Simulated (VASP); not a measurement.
# Te: single point with PBE

Te:

```
Te
1.0
     0.00000    2.36816    2.36816
     2.36816    0.00000    2.36816
     2.36816    2.36816    0.00000
Te
1
Direct
  0.00000 0.00000 0.00000
```

This isn't the form of Te at room conditions, which is trigonal, of chains.

```yaml
Program: VASP 6.6.1
Task: single point
Functional: PBE
Potentials_or_basis: VASP PAW PBE potentials, release 64 (Te)
Cutoff: 520 eV
k_mesh: 14 × 14 × 14
Occupations: fermi-dirac, width 0.05 eV
Spin: no spin polarisation
```

- Pressure: 3.6 GPa
- Band gap on the k mesh: zero (bands 3 and 4 overlap by 5.66 eV)

Levels at points of the mesh, in eV from the Fermi level:
```
           k point  band 1  band 2  band 3  band 4  band 5  band 6  band 7
(0.00, 0.00, 0.00)  -14.38    3.39    3.39    3.39    9.63    9.63    9.63
(0.50, 0.00, 0.00)  -11.18   -6.50    1.94    1.94    7.21    8.81    8.81
(0.50, 0.50, 0.00)   -9.87   -5.71   -0.85   -0.85    3.70    4.28   18.70
```

Wall time 51 s on 1 thread of Intel Xeon 8259CL, with other jobs on the host, peak memory 0.17 GiB.

Caveat: the cell stands under pressure; spin-orbit coupling is left out, which moves the levels of the heavy elements.
